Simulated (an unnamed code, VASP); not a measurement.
**One calculation of RbCl, two programs**

Contents of INCAR:

```
  PREC = Accurate
  ENCUT = 500
  EDIFF = 1E-6
  ISMEAR = 0
  SIGMA = 0.02
  LREAL = F
  LASPH = T
  NELM = 120
  ALGO = Normal
  ISIF = 2
  LWAVE = F
  LCHARG = F
  GGA = PE
  NBANDS = 15
  GGA_COMPAT = F
```

File KPOINTS:

```
regular mesh
0
Gamma
  6 6 6
```

Contents of POSCAR:

```
RbCl
1.0
    0.0000000000      3.2468979323      3.2468979323
    3.2468979323      0.0000000000      3.2468979323
    3.2468979323      3.2468979323      0.0000000000
Rb Cl
1 1
Direct
    0.0000000000      0.0000000000      0.0000000000
    0.5000000000      0.5000000000      0.5000000000
```

Input for the unnamed code:

```yaml
crystal:
  lattice:
    - [0.0, 3.2468979323, 3.2468979323]
    - [3.2468979323, 0.0, 3.2468979323]
    - [3.2468979323, 3.2468979323, 0.0]
  atoms:
    - { symbol: Rb, position: [0.0, 0.0, 0.0] }
    - { symbol: Cl, position: [0.5, 0.5, 0.5] }
basis:
  ecutwfc: 420
kpoints:
  mp_grid: { grid: [6, 6, 6] }
hamiltonian:
  xc: pbe
scf:
  occupations: { method: gaussian, width: 0.02 }
output:
  forces: true
  stress: true
  eigenvalues: true
```

Alike in both runs: task single point; functional PBE; k mesh 6 × 6 × 6; occupations gaussian, width 0.02 eV; no spin polarisation.

```csv
,VASP,unnamed code
version,VASP 6.6.1,unnamed code
potentials or method,"VASP PAW PBE potentials, release 64 (Rb_sv, Cl)","scalar-relativistic, plane waves, PAW"
plane-wave cutoff (eV),500,420
valence electrons in the cell,16,16
```

|  | VASP | unnamed code | unnamed code less VASP |
| --- | --- | --- | --- |
| gap on the k mesh at the Fermi level (eV) | 5.13 | 5.13 | +0.004 |
| least direct gap on the mesh (eV) | 5.13 | 5.13 | +0.004 |
| pressure (GPa) | 1.7 | 1.7 | 0.00 |

Cost of the runs:

|  | unnamed code | VASP |
| --- | --- | --- |
| wall time | 3 s | not given |
| run on | 1 thread | 1 core |
| processor | not recorded | Intel Xeon 8259CL |
| launch command | `dft run input.yaml --threads 1 --pin off --max-ram 1331MiB --backend cpu --events-out ev --progress --plain --runs-dir out` | `mpirun -np 1 vasp_std > vasp.out` |

Each time is that of a single run on a shared host, so it is rough. A time includes anything else that the run computed. The unnamed code was a development build. These times show the scale of the cost.
